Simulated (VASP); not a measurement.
MnO: single point with PBE

Crystal: MnO.

```
Mn O
1.0
     1.53136    0.88413    1.99161
    -1.53136    0.88413    1.99161
     0.00000   -1.76826    1.99161
Mn O
1 1
Direct
  0.00000 0.00000 0.00000
  0.50000 0.50000 0.50000
```

```json
{
  "Program": "VASP 6.6.1",
  "Task": "single point",
  "Functional": "PBE",
  "Potentials or basis": "VASP PAW PBE potentials, release 64 (Mn_sv, O)",
  "Cutoff": "700 eV",
  "k mesh": "14 × 14 × 14",
  "Occupations": "gaussian, width 0.05 eV",
  "Spin": "no spin polarisation",
  "Dipole correction": "no",
  "Further INCAR settings": "ALGO = Normal; EDIFF = 1e-06; NBANDS = 18"
}
```

```yaml
Pressure: 10.1 GPa
Band_gap_on_the_k_mesh: zero (an odd number of electrons rules out a gap without spin polarisation)
```

Stress tensor (GPa, compression positive):
```
10.05  0.00  0.00
 0.00 10.05  0.00
 0.00  0.00 10.17
```

Levels at points of the mesh, in eV from the Fermi level:
```tsv
k point	band 7	band 8	band 9	band 10	band 11	band 12	band 13	band 14
(0.00, 0.00, 0.00)	-5.18	-4.12	-2.73	-2.73	-1.00	-0.79	-0.79	2.59
(0.50, 0.00, 0.00)	-7.59	-6.07	-1.30	-0.95	0.88	2.00	2.58	5.74
(0.50, 0.50, 0.00)	-6.93	-5.13	-3.80	-0.56	-0.05	0.36	0.62	8.93
(0.50, 0.50, 0.50)	-8.52	-8.52	0.35	0.35	0.53	2.89	2.89	4.41
```

Wall time 36 s on 1 thread of Intel(R) Xeon(R) 6975P-C (Granite Rapids), on a shared host, peak memory 0.22 GiB.

Caveat: the cell stands under pressure; an odd number of electrons without spin polarisation forces a metal; a magnetic or distorted state may lie lower; the run has no spin polarisation; semilocal functionals often make such compounds metallic where correlation or magnetic order opens a gap, which also shifts bond lengths. Spin polarisation is off, so any magnetic state and its effect on volume and gap are missing.
